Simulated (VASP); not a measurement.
Wanted: the native input for a VASP 6.6.1 run.

```yaml
Task: single point
Functional: PBE
Potentials_or_basis: VASP PAW PBE potentials, release 64 (Nd_3, Cd, C), 4f in core
Cutoff: 600 eV
k_mesh: 3 × 3 × 2
Occupations: gaussian, width 0.2 eV
Spin: no spin polarisation
Dipole_correction: no
Further_INCAR_settings: ALGO = Normal; EDIFF = 1e-06; NBANDS = 53
```

The structure of Nd2CdC2 lies in POSCAR:

```
Nd2CdC2
1.0
    6.1278045585      0.0000000000      0.0000000000
    0.0000000000      6.1278045585      0.0000000000
    0.0000000000      0.0000000000      6.9909558606
Nd Cd C
4 2 4
Direct
    0.5000000000      0.0000000000      0.7131810181
    0.0000000000      0.5000000000      0.2868189819
    0.5000000000      0.0000000000      0.2868091529
    0.0000000000      0.5000000000      0.7131908471
    0.0000000000      0.0000000000      0.5000000000
    0.5000000000      0.5000000000      0.5000000000
    0.2500000000      0.7500000000      0.5000000000
    0.7500000000      0.2500000000      0.5000000000
    0.7500000000      0.7500000000      0.5000000000
    0.2500000000      0.2500000000      0.5000000000
```

The cell was generated, and may not be a known phase.

The input as run:

INCAR

```
SYSTEM = Nd2CdC2
  PREC = Accurate
  ENCUT = 600
  EDIFF = 1E-6
  ISMEAR = 0
  SIGMA = 0.2
  LREAL = .False.
  LASPH = .True.
  NELM = 200
  ALGO = Normal
  ISIF = 2
  LWAVE = .False.
  LCHARG = .False.
  GGA = PE
  NBANDS = 53
  GGA_COMPAT = .False.
  LMAXMIX = 6
```

KPOINTS

```
regular mesh
0
Gamma
  3 3 2
  0 0 0
```

Potentials or basis: VASP PAW PBE potentials, release 64 (Nd_3, Cd, C), 4f in core.

The run is started by

```console
$ cat potpaw_PBE.64/Nd_3/POTCAR potpaw_PBE.64/Cd/POTCAR potpaw_PBE.64/C/POTCAR > POTCAR
$ mpirun -np 1 vasp_std > vasp.out
```

It gave:

- Pressure: 0.8 GPa
- Band gap on the k mesh: zero (bands 42 and 43 overlap by 0.37 eV)

Caveat: the k points lie up to 0.45 Å⁻¹ apart; spin-orbit coupling is left out, which moves the levels of the heavy elements; the 4f electrons are frozen in the core, so they carry no moment and show no levels.

Run time: 3.8 min on 1 thread of Intel(R) Xeon(R) Platinum 8175M CPU @ 2.50GHz (Skylake/Cascade Lake) (shared host), peak memory 0.4 GiB.
